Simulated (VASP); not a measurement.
Write the native input for VASP 6.6.1 that does the following.

```yaml
Task: single point
Functional: PBE
Potentials_or_basis: VASP PAW PBE potentials, release 64 (H, W_sv, Cl)
Cutoff: 500 eV
k_mesh: 6 × 6 × 1
Occupations: gaussian, width 0.1 eV
Spin: no spin polarisation
Dipole_correction: no
Further_INCAR_settings: ALGO = Normal; EDIFF = 1e-06; NBANDS = 32
```

The structure of H3WCl4 lies in POSCAR:

```
H3WCl4
1.0
    3.3839138751      0.0000000000      0.0000000000
   -1.6919569375      2.9305553800      0.0000000000
    0.0000000000      0.0000000000     15.5883595610
H W Cl
3 1 4
Direct
    0.6666666667      0.3333333333      0.2937043477
    0.6666666667      0.3333333333      0.7062956523
    0.6666666667      0.3333333333      0.0000000000
    0.0000000000      0.0000000000      0.0000000000
    0.6666666667      0.3333333333      0.3760636528
    0.6666666667      0.3333333333      0.6239363472
    0.3333333333      0.6666666667      0.1169886595
    0.3333333333      0.6666666667      0.8830113405
```

The input as run:

INCAR

```
PREC = Accurate ; ENCUT = 500
EDIFF = 1E-6 ; ISMEAR = 0
SIGMA = 0.1 ; LREAL = False
LASPH = True ; NELM = 120
ALGO = Normal ; ISIF = 2
LWAVE = False ; LCHARG = True
GGA = PE ; LELF = True
LVHAR = True ; NBANDS = 32
GGA_COMPAT = False
```

KPOINTS

```
regular mesh
0
Gamma
  6 6 1
```

Potentials or basis: VASP PAW PBE potentials, release 64 (H, W_sv, Cl).

Run with:

```sh
$ cat potpaw_PBE.64/H/POTCAR potpaw_PBE.64/W_sv/POTCAR potpaw_PBE.64/Cl/POTCAR > POTCAR
$ mpirun -np 1 vasp_std > vasp.out
```

Results of the run:

| Quantity | Value |
| --- | --- |
| Pressure | -0.2 GPa |
| Largest force | 0.127 eV/Å |
| Band gap on the k mesh | zero (an odd number of electrons rules out a gap without spin polarisation) |

Caveat: the k points lie up to 0.40 Å⁻¹ apart, too coarse for converged energies and pressures of a metal; spin-orbit coupling is left out, which moves the levels of the heavy elements; this functional lacks dispersion, which binds layers or chains, so the pressure and a relaxed spacing across them are unreliable; an odd number of electrons without spin polarisation forces a metal; a magnetic or distorted state may lie lower.

It took 60 s on 1 thread of Intel Xeon 8481C, with other jobs on the host, peak memory 0.29 GiB.
